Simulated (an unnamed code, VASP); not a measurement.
**One calculation of Al3SiNO, two programs**

```xyz
6
Lattice="3.5607 0.0000 0.0287 0.0000 4.8661 0.0000 -0.5570 0.0000 5.1034" Properties=species:S:1:pos:R:3 pbc="T T T"
Al    2.7185    0.0000    3.8455
Al    0.2852    0.0000    1.2866
Al   -0.2785    2.4330    2.5517
Si    0.0000    2.4330    0.0000
N     1.7803    2.4330    0.0143
O     1.5018    0.0000    2.5660
```

Change from the starting cell: species swapped into the LaAlCuNi3 type (P2/m, No. 10).

Alike in both runs: functional PBE; k mesh 10 × 8 × 8; occupations gaussian, width 0.1 eV; no spin polarisation.

The unnamed code relaxed the structure, and its values are those at the end. VASP's run is a single point on that final structure, the one shown.

|  | VASP | unnamed code |
| --- | --- | --- |
| version | VASP 6.6.1 | unnamed code |
| potentials or method | VASP PAW PBE potentials, release 64 (Al, Si, N, O) | scalar-relativistic, plane waves, PAW |
| plane-wave cutoff (eV) | 520 | 420 |
| valence electrons in the cell | 24 | 24 |

```tsv
	VASP	unnamed code	unnamed code less VASP
gap on the k mesh at the Fermi level (eV)	none	none	-
pressure (GPa)	-0.1	0.0	+0.09
rms of the force components (eV/Å)	0.008	0.001	-0.0069
```

A gap of «none» marks a metal or a gap that the smearing closes. The functional is the same, so the differences come from potentials, cutoffs and numerics.

How long it took:

- unnamed code: 131 s of wall time on 1 thread of an Arm Neoverse V2, started by `dft run input.yaml --threads 1 --pin off --max-ram 2560MiB --backend cpu --events-out ev --progress --plain --runs-dir out`.

Each time is that of a single run on a shared host, so it is rough. The unnamed code's time covers its whole relaxation, of 8 steps. The unnamed code was a development build. These times show the scale of the cost.
